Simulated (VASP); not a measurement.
Wanted: the native input for a VASP 6.6.1 run.

| Property | Result |
| --- | --- |
| Task | single point |
| Functional | r2SCAN |
| Potentials or basis | VASP PAW PBE potentials, release 64 (Pb_d, O) |
| Cutoff | 660 eV |
| k mesh | 8 × 8 × 8 |
| Occupations | gaussian, width 0.01 eV |
| Spin | no spin polarisation |
| Dipole correction | no |
| Further INCAR settings | ALGO = Normal; EDIFF = 1e-06; NBANDS = 17 |

The system is PbO.

```
CELL_PARAMETERS angstrom
3.07350 0.00000 0.00000
0.00000 3.07350 0.00000
0.00000 0.00000 3.17937
ATOMIC_POSITIONS crystal
Pb 0.00000 0.00000 0.00000
O 0.50000 0.50000 0.50000
```

This cell differs from its parent crystal: biaxial xy strain -3.3%.

The input as run:

POSCAR

```
PbO
1.0
    3.0734985725      0.0000000000      0.0000000000
    0.0000000000      3.0734985725      0.0000000000
    0.0000000000      0.0000000000      3.1793716484
Pb O
1 1
Direct
    0.0000000000      0.0000000000      0.0000000000
    0.5000000000      0.5000000000      0.5000000000
```

INCAR.step1

```
SYSTEM = PbO
PREC     = Accurate       ! precision mode
ENCUT    = 660            ! plane-wave cutoff, eV
ISMEAR   = 0              ! smearing method
SIGMA    = 0.01           ! smearing width, eV
LREAL    = .False.        ! projectors in reciprocal space
LASPH    = .True.         ! aspherical terms in the spheres
NELM     = 120            ! most SCF steps
NBANDS   = 17             ! bands
GGA      = PE             ! functional
ALGO     = Normal         ! electronic algorithm
EDIFF    = 1E-5           ! SCF threshold, eV
LWAVE    = .True.         ! write WAVECAR
LCHARG   = .False.        ! write CHGCAR
GGA_COMPAT= .False.
```

INCAR.step2

```
SYSTEM = PbO
PREC     = Accurate       ! precision mode
ENCUT    = 660            ! plane-wave cutoff, eV
EDIFF    = 1E-6           ! SCF threshold, eV
ISMEAR   = 0              ! smearing method
SIGMA    = 0.01           ! smearing width, eV
LREAL    = .False.        ! projectors in reciprocal space
LASPH    = .True.         ! aspherical terms in the spheres
NELM     = 120            ! most SCF steps
ALGO     = Normal         ! electronic algorithm
ISIF     = 2              ! what is computed and relaxed
LWAVE    = .False.        ! write WAVECAR
LCHARG   = .True.         ! write CHGCAR
METAGGA  = R2SCAN         ! meta-GGA
LMIXTAU  = .True.       
LELF     = .True.         ! ELF
LVHAR    = .True.       
NBANDS   = 17             ! bands
ISTART   = 1            
GGA_COMPAT= .False.
```

KPOINTS

```
regular mesh
0
Gamma
  8 8 8
  0 0 0
```

Potentials or basis: VASP PAW PBE potentials, release 64 (Pb_d, O).

Command:

```console
$ cat potpaw_PBE.64/Pb_d/POTCAR potpaw_PBE.64/O/POTCAR > POTCAR
$ cp INCAR.step1 INCAR
$ mpirun -np 1 vasp_std > vasp.out
$ cp INCAR.step2 INCAR
$ mpirun -np 1 vasp_std > vasp.out
```

It gave:

```yaml
Pressure: 8.8 GPa
Band_gap_on_the_k_mesh: 0.28 eV (least direct gap 0.32 eV)
```

Caveat: the cell differs from its parent crystal (biaxial xy strain -3.3%); the stress differs along the axes, from 4 to 11 GPa; the structure was generated, so it needn't be the stable form of PbO; the PAW data sets were made with another functional, which shifts forces and pressure a little; spin-orbit coupling is left out, which moves the levels of the heavy elements.

Run time: 3.3 min on 1 thread of Intel Xeon 8481C, on a shared host, peak memory 0.2 GiB.
